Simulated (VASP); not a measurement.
# Al (Fm-3m) in VASP: relaxation of cell and atoms with PBEsol

Aim: the relaxation of cell and atoms of Al with PBEsol.

All numbers are computed with VASP 6.6.1; they aren't measurements. Logs are shortened: lines on timing, memory, paths and dates and some standing lists are left out, and cuts for length are marked.

## Step 1: The cell of the first run

Symmetry: Fm-3m, No. 225, cubic system. The conventional cell has a = 4.015 Å, b = 4.015 Å, c = 4.015 Å, α = 90.00°, β = 90.00°, γ = 90.00°. Al (site symmetry m-3m) has 12 Al at 2.84 Å within 3.7 Å.

## Step 2: Relaxation of cell and atoms, PBEsol

Input file INCAR:

```
SYSTEM = Al
ALGO = Normal ; EDIFF = 1E-7
EDIFFG = -0.005 ; ENCUT = 500
GGA = PS ; GGA_COMPAT = .False.
IBRION = 2 ; ISIF = 3
ISMEAR = -1 ; LASPH = .True.
LCHARG = .False. ; LREAL = .False.
LWAVE = .False. ; NELM = 120
NELMIN = 4 ; NSW = 60
PREC = Accurate ; SIGMA = 0.05
```

Input file KPOINTS:

```
k-points
0
Gamma
  19 19 19
  0 0 0
```

Input file POSCAR:

```
Al
1.0
    0.0000000000      2.0073479706      2.0073479706
    2.0073479706      0.0000000000      2.0073479706
    2.0073479706      2.0073479706      0.0000000000
Al
1
Direct
    0.0000000000      0.0000000000      0.0000000000
```

Potentials or basis: VASP PAW PBE potentials, release 64 (Al).

Run with:

```bash
$ cat potpaw_PBE.64/Al/POTCAR > POTCAR
$ mpirun -np 1 vasp_std > vasp.out
```

OUTCAR:

```text
SYSTEM = Al
   EDIFF = 1E-7
   EDIFFG = -0.005
   ENCUT = 500
   GGA = PS
   IBRION = 2
   ISIF = 3
   ISMEAR = -1
   LASPH = .True.
   LREAL = .False.
   NELM = 120
   NELMIN = 4
   NSW = 60
   PREC = Accurate

 ion  position               nearest neighbor table
   1  0.000  0.000  0.000-

  LATTYP: Found a face centered cubic cell.
 ALAT       =     4.0146959412

  Lattice vectors:

 A1 = (   0.0000000000,   2.0073479706,   2.0073479706)
 A2 = (   2.0073479706,   0.0000000000,   2.0073479706)
 A3 = (   2.0073479706,   2.0073479706,   0.0000000000)

Analysis of symmetry for initial positions (statically):
=====================================================================
 Subroutine PRICEL returns:
 Original cell was already a primitive cell.

 Routine SETGRP: Setting up the symmetry group for a
 face centered cubic supercell.

 Subroutine GETGRP returns: Found 48 space group operations
 (whereof 48 operations were pure point group operations)
 out of a pool of 48 trial point group operations.

The static configuration has the point symmetry O_h .

Analysis of symmetry for dynamics (positions and initial velocities):
=====================================================================
 Subroutine PRICEL returns:
 Original cell was already a primitive cell.

 Routine SETGRP: Setting up the symmetry group for a
 face centered cubic supercell.

 Subroutine GETGRP returns: Found 48 space group operations
 (whereof 48 operations were pure point group operations)
 out of a pool of 48 trial point group operations.

The dynamic configuration has the point symmetry O_h .

 Subroutine INISYM returns: Found 48 space group operations
 (whereof 48 operations are pure point group operations),
 and found     1 'primitive' translations

----------------------------------------------------------------------------------------

                                     Primitive cell

  volume of cell :      16.1770

  direct lattice vectors                    reciprocal lattice vectors
     0.000000000  2.007347971  2.007347971    -0.249084866  0.249084866  0.249084866
     2.007347971  0.000000000  2.007347971     0.249084866 -0.249084866  0.249084866
     2.007347971  2.007347971  0.000000000     0.249084866  0.249084866 -0.249084866

  length of vectors
     2.838818724  2.838818724  2.838818724     0.431427643  0.431427643  0.431427643

  position of ions in fractional coordinates (direct lattice)
     0.000000000  0.000000000  0.000000000

  ion indices of the primitive-cell ions
   primitive index   ion index
                 1           1

----------------------------------------------------------------------------------------

 KPOINTS: k-points

Automatic generation of k-mesh.
 Grid dimensions read from file:
 generate k-points for:   19   19   19

 Generating k-lattice:

  Cartesian coordinates                     Fractional coordinates (reciprocal lattice)
    -0.013109730  0.013109730  0.013109730     0.052631579  0.000000000  0.000000000
     0.013109730 -0.013109730  0.013109730     0.000000000  0.052631579  0.000000000
     0.013109730  0.013109730 -0.013109730     0.000000000  0.000000000  0.052631579

  Length of vectors
     0.022706718  0.022706718  0.022706718

  Shift w.r.t. Gamma in fractional coordinates (k-lattice)
     0.000000000  0.000000000  0.000000000

 Subroutine IBZKPT returns following result:
 ===========================================

 Found    220 irreducible k-points:

 Following reciprocal coordinates:
            Coordinates               Weight
  0.000000  0.000000  0.000000      1.000000
  0.052632  0.000000  0.000000      8.000000
[... 40 lines left out ...]
   NELM   =    120;   NELMIN=  4; NELMDL= -5     # of ELM steps
   EDIFF  = 0.1E-06   stopping-criterion for ELM
   LREAL  =      F    real-space projection
   EDIFFG = -.5E-02   stopping-criterion for IOM
   NSW    =     60    number of steps for IOM
   IBRION =      2    ionic relax: 0-MD 1-quasi-New 2-CG
   NFREE  =      1    steps in history (QN), initial steepest desc. (CG)
   ISIF   =      3    stress and relaxation
   ISYM   =      2    0-nonsym 1-usesym 2-fastsym
   POTIM  = 0.5000    time-step for ionic-motion
   TEBEG  =    0.0;   TEEND  =   0.0 temperature during run
   PSTRESS=    0.0 pullay stress
   NELECT =       3.0000    total number of electrons
   NUPDOWN=      -1.0000    fix difference up-down
   EMIN   =  10.00;   EMAX   =-10.00  energy-range for DOS
   EFERMI =   0.00;   METHOD = LEGACY
   ISMEAR =    -1;   SIGMA  =   0.05  broadening in eV -4-tet -1-fermi 0-gaus
   EFERMI_NEDOS =   21; number of points for ismear=-14 and -15
   IALGO  =     38    algorithm
   IMIX   =      4    mixing-type and parameters
     AMIX     =   0.40;   BMIX     =  1.00
     AMIX_MAG =   1.60;   BMIX_MAG =  1.00
  volume/ion in A,a.u.               =      16.18       109.17
  Fermi-wavevector in a.u.,A,eV,Ry     =   0.933575  1.764201 11.858327  0.871562
  Thomas-Fermi vector in A             =   2.060291
   LORBIT       =      0    0 simple, 1 ext, 2 COOP (PROOUT), +10 PAW based schemes
   GGA     = PS    functional components
   LHFCALC =     F    Hartree Fock is set to
   AEXX    =    0.0000 exact exchange contribution
   IVDW    =     0    specifies the selected vdW correction
   LEPSILON=     F    determine dielectric tensor
   LRPA    =     F    only Hartree local field effects (RPA)
 conjugate gradient relaxation of ions
 non-spin polarized calculation
  energy-cutoff  :      500.00
  volume of cell :       16.18
 maximum number of plane-waves:       424
 NGX is ok and might be reduce to    24

--------------------------------------- Ionic step        1  -------------------------------------------

 number of electron       3.0000000 magnetization

 Free energy of the ion-electron system (eV)
  ---------------------------------------------------
  ext. energy  EPLUGINS =         0.00000000
  ---------------------------------------------------
  free energy    TOTEN  =        -4.08964702 eV

  energy without entropy =       -4.08517152  energy(sigma->0) =       -4.08740927

------------------------ aborting loop because EDIFF is reached ----------------------------------------

  FORCE on cell =-STRESS in cart. coord.  units (eV):
  Direction    XX          YY          ZZ          XY          YZ          ZX
  --------------------------------------------------------------------------------------
  -------------------------------------------------------------------------------------
  Total        0.0064810      0.0064810      0.0064810      0.0000000      0.0000000     -0.0000000
  in kB        0.6418775      0.6418775      0.6418775      0.0000000      0.0000000     -0.0000000
  external PRESSURE =       0.6418775 kB  Pullay stress =       0.0000000 kB

 VOLUME and BASIS-vectors are now :
 -----------------------------------------------------------------------------
  energy-cutoff  :      500.00
  volume of cell :       16.18
      direct lattice vectors                 reciprocal lattice vectors
     0.000000000  2.007347971  2.007347971    -0.249084866  0.249084866  0.249084866
     2.007347971  0.000000000  2.007347971     0.249084866 -0.249084866  0.249084866
     2.007347971  2.007347971  0.000000000     0.249084866  0.249084866 -0.249084866

 POSITION                                       TOTAL-FORCE (eV/Angst)
 -----------------------------------------------------------------------------------
      0.00000      0.00000      0.00000        -0.000000     -0.000000      0.000000
 -----------------------------------------------------------------------------------
    total drift:                               -0.000000      0.000000     -0.000000

  FREE ENERGIE OF THE ION-ELECTRON SYSTEM (eV)
  ---------------------------------------------------
  free  energy   TOTEN  =        -4.0896470200 eV

  energy  without entropy=       -4.0851715185  energy(sigma->0) =       -4.08740927

--------------------------------------- Ionic step        2  -------------------------------------------

 number of electron       3.0000000 magnetization

 Free energy of the ion-electron system (eV)
  ---------------------------------------------------
  ext. energy  EPLUGINS =         0.00000000
  ---------------------------------------------------
  free energy    TOTEN  =        -4.08964925 eV

  energy without entropy =       -4.08517407  energy(sigma->0) =       -4.08741166

 E-fermi :   8.1640     XC(G=0): -10.3257

 val. band max:        8.1458771779   @ k =  -0.4211   0.3684   0.0000
 cond. band min:       8.2002022087   @ k =  -0.3684   0.4211   0.1579
 fundamental gap:      0.0543250307
 Fermi energy:         8.1640035189

 k-point     1 :       0.0000    0.0000    0.0000
  band No.  band energies     occupation
      1      -3.1132      2.00000
      2      20.8465      0.00000
      3      20.8465      0.00000
      4      20.8465      0.00000
      5      22.4813      0.00000
[... 177 lines left out ...]
 k-point    24 :      -0.2632    0.0526    0.0000
  band No.  band energies     occupation
      1      -0.8943      2.00000
      2      10.5470      0.00000
      3      17.5059      0.00000
      4      20.2351      0.00000
      5      21.4896      0.00000

 [... further k-points ...]

------------------------ aborting loop because EDIFF is reached ----------------------------------------

  FORCE on cell =-STRESS in cart. coord.  units (eV):
  Direction    XX          YY          ZZ          XY          YZ          ZX
  --------------------------------------------------------------------------------------
  -------------------------------------------------------------------------------------
  Total       -0.0012774     -0.0012774     -0.0012774     -0.0000000     -0.0000000     -0.0000000
  in kB       -0.1263988     -0.1263988     -0.1263988     -0.0000000     -0.0000000     -0.0000000
  external PRESSURE =      -0.1263988 kB  Pullay stress =       0.0000000 kB

 VOLUME and BASIS-vectors are now :
 -----------------------------------------------------------------------------
  energy-cutoff  :      500.00
  volume of cell :       16.19
      direct lattice vectors                 reciprocal lattice vectors
     0.000000000  2.007975586  2.007975586    -0.249007012  0.249007012  0.249007012
     2.007975586  0.000000000  2.007975586     0.249007012 -0.249007012  0.249007012
     2.007975586  2.007975586  0.000000000     0.249007012  0.249007012 -0.249007012

 POSITION                                       TOTAL-FORCE (eV/Angst)
 -----------------------------------------------------------------------------------
      2.00798      2.00798      0.00000         0.000000      0.000000     -0.000000
 -----------------------------------------------------------------------------------
    total drift:                               -0.000000     -0.000000      0.000000

  FREE ENERGIE OF THE ION-ELECTRON SYSTEM (eV)
  ---------------------------------------------------
  free  energy   TOTEN  =        -4.0896492468 eV

  energy  without entropy=       -4.0851740661  energy(sigma->0) =       -4.08741166

 reached required accuracy - stopping structural energy minimisation
```

Wall time 10 s (1 thread of Intel Xeon 8481C, shared host); peak memory 0.14 GiB.

Results:

- Free energy: -4.0896 eV
- Relaxed volume: 16.19 Å³/atom
- Relaxed cell: a = 2.840 Å, b = 2.840 Å, c = 2.840 Å, α = 60.00°, β = 60.00°, γ = 60.00°
- Space group after relaxing (to 0.1 Å): Fm-3m (No. 225)
- Energy gained by relaxing: 0.0 meV/atom
- Ionic steps: 2
- Pressure after relaxing: 0.0 GPa
- Band gap on the k mesh: zero (an odd number of electrons rules out a gap without spin polarisation)

Final structure:
```
Al
1.0
     0.00000    2.00798    2.00798
     2.00798    0.00000    2.00798
     2.00798    2.00798    0.00000
Al
1
Direct
  0.00000 0.00000 0.00000
```

Caveat: the PAW data sets were made with another functional, which shifts forces and pressure a little.

The gap in the log of VASP goes by the Fermi energy; the results here count the filled bands.